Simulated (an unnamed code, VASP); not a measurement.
## Be6N: VASP beside the unnamed code

```
CELL_PARAMETERS angstrom
4.56556 0.00000 0.00000
0.00000 4.56556 0.00000
0.00000 0.00000 3.92455
ATOMIC_POSITIONS crystal
Be 0.19750 0.50000 0.05950
Be 0.80250 0.50000 0.05950
Be 0.50000 0.19750 0.05950
Be 0.50000 0.80250 0.05950
Be 0.50000 0.00000 0.56330
Be 0.00000 0.50000 0.56330
N 0.00000 0.00000 0.88056
```

Alike in both runs: functional PBE; k mesh 4 × 4 × 4; occupations gaussian, width 0.1 eV; no spin polarisation.

The unnamed code relaxed the structure, and its values are those at the end. VASP's run is a single point on that final structure, the one shown.

|  | VASP | unnamed code |
| --- | --- | --- |
| version | VASP 6.6.1 | unnamed code |
| potentials or method | VASP PAW PBE potentials, release 64 (Be, N) | scalar-relativistic, plane waves, PAW |
| plane-wave cutoff (eV) | 520 | 420 |
| valence electrons in the cell | 17 | 17 |

|  | VASP | unnamed code | unnamed code less VASP |
| --- | --- | --- | --- |
| gap on the k mesh at the Fermi level (eV) | none | none | - |
| pressure (GPa) | -0.1 | -0.2 | -0.06 |
| rms of the force components (eV/Å) | 0.019 | 0.015 | -0.0039 |

A gap of «none» marks a metal or a gap that the smearing closes.

The k mesh is coarse, so the values compare programs but aren't converged.

How long it took:

- unnamed code: 18 s of wall time on 1 thread of an Intel Xeon at 2.6 GHz (Ice Lake), started by `dft run input.yaml --threads 1 --pin off --max-ram 2560MiB --backend cpu --events-out ev --progress --plain --runs-dir out`.

Each time is that of a single run on a shared host, so it is rough. The unnamed code's time covers its whole relaxation, of 11 steps. The unnamed code was a development build. These times show the scale of the cost.
